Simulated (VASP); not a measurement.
Write the native input for VASP 6.6.1 that does the following.

* Task: single point
* Functional: PBE
* Potentials or basis: VASP PAW PBE potentials, release 64 (Ir_sv_GW, O)
* Cutoff: 700 eV
* k mesh: 8 × 8 × 12
* Occupations: gaussian, width 0.1 eV
* Spin: no spin polarisation
* Dipole correction: no
* Further INCAR settings: ALGO = Normal; EDIFF = 1e-06; NBANDS = 38

The structure of IrO2 lies in POSCAR:

```
IrO2
1.0
    4.5288310557      0.0000000000      0.0000000000
    0.0000000000      4.5288310557      0.0000000000
    0.0000000000      0.0000000000      3.1798576752
Ir O
2 4
Direct
    0.5000000000      0.5000000000      0.5000000000
    0.0000000000      0.0000000000      0.0000000000
    0.6915840354      0.6915840354      0.0000000000
    0.8084159646      0.1915840354      0.5000000000
    0.3084159646      0.3084159646      0.0000000000
    0.1915840354      0.8084159646      0.5000000000
```

The input as run:

INCAR

```
SYSTEM = IrO2
  ALGO = Normal
  EDIFF = 1E-6
  ENCUT = 700
  GGA = PE
  GGA_COMPAT = .FALSE.
  ISIF = 2
  ISMEAR = 0
  LASPH = .TRUE.
  LCHARG = .FALSE.
  LREAL = .FALSE.
  LWAVE = .FALSE.
  NBANDS = 38
  NELM = 120
  PREC = Accurate
  SIGMA = 0.1
```

KPOINTS

```
k-points
0
G
  8 8 12
  0 0 0
```

Potentials or basis: VASP PAW PBE potentials, release 64 (Ir_sv_GW, O).

Launch:

```bash
$ cat potpaw_PBE.64/Ir_sv_GW/POTCAR potpaw_PBE.64/O/POTCAR > POTCAR
$ mpirun -np 1 vasp_std > vasp.out
```

Results of the run:

```yaml
Pressure: -0.3 GPa
Largest_force: 0.007 eV/Å
Band_gap_on_the_k_mesh: zero (bands 29 and 30 overlap by 1.31 eV)
```

Caveat: spin-orbit coupling is left out, which moves the levels of the heavy elements.

Run time: 4.7 min on 1 thread of Intel(R) Xeon(R) Platinum 8559C (Emerald Rapids), with other jobs on the host, peak memory 0.43 GiB.
